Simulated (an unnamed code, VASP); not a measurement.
## Two plane-wave programs on Mg

```xyz
1
Lattice="3.0205 0.0000 0.0000 0.0000 3.0205 0.0000 0.0000 0.0000 3.0205" Properties=species:S:1:pos:R:3 pbc="T T T"
Mg    0.0000    0.0000    0.0000
```

Alike in both runs: functional PBE; k mesh 18 × 18 × 18; occupations gaussian, width 0.1 eV; no spin polarisation.

The unnamed code relaxed the structure, and its values are those at the end. VASP's run is a single point on that final structure, the one shown.

|  | VASP | unnamed code |
| --- | --- | --- |
| version | VASP 6.6.1 | unnamed code |
| potentials or method | VASP PAW PBE potentials, release 64 (Mg) | scalar-relativistic, plane waves, PAW |
| plane-wave cutoff (eV) | 600 | 420 |
| valence electrons in the cell | 2 | 10 |

The unnamed code gave:

* gap on the k mesh at the Fermi level (eV): none
* pressure (GPa): 0.0

Estimate VASP's values.

gap on the k mesh at the Fermi level (eV): none; pressure (GPa): -0.1.

A gap of «none» marks a metal or a gap that the smearing closes. VASP's potentials hold 2 valence electrons a cell and the unnamed code's 10, so a difference there can come from the potentials and not from the codes.
